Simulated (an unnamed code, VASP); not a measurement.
# TePb in VASP and in the unnamed code

```
CELL_PARAMETERS angstrom
0.00000 3.23100 3.23100
3.23100 0.00000 3.23100
3.23100 3.23100 0.00000
ATOMIC_POSITIONS crystal
Te 0.50000 0.50000 0.50000
Pb 0.00000 0.00000 0.00000
```

Alike in both runs: task single point; functional PBEsol; k mesh 4 × 4 × 4; occupations gaussian, width 0.01 eV; no spin polarisation.

|  | VASP | unnamed code |
| --- | --- | --- |
| version | VASP 6.6.1 | unnamed code |
| potentials or method | VASP PAW PBE potentials, release 64 (Te, Pb_d), cutoff 500 eV | plane waves, PAW |
| valence electrons in the cell | 20 | 30 |

VASP gave:

- gap on the k mesh at the Fermi level (eV): 0.67

**Question.** Estimate the unnamed code's values.

**Answer.** gap on the k mesh at the Fermi level (eV): 0.66.

VASP's potentials were made for PBE, not for PBEsol. With one functional, cell and mesh, what is left measures potentials, basis and numerics. VASP's potentials hold 20 valence electrons a cell and the unnamed code's 30, so a difference there can come from the potentials and not from the codes.

The k mesh is coarse, so the values compare programs but aren't converged. Spin-orbit coupling is off throughout.

Time and hardware:

- unnamed code: 2.5 s of wall time on 1 thread of an Arm Neoverse V1.

Each time is that of a single run on a shared host, so it is rough. A run may also have computed things that aren't shown. The unnamed code was a development build. These times show the scale of the cost.
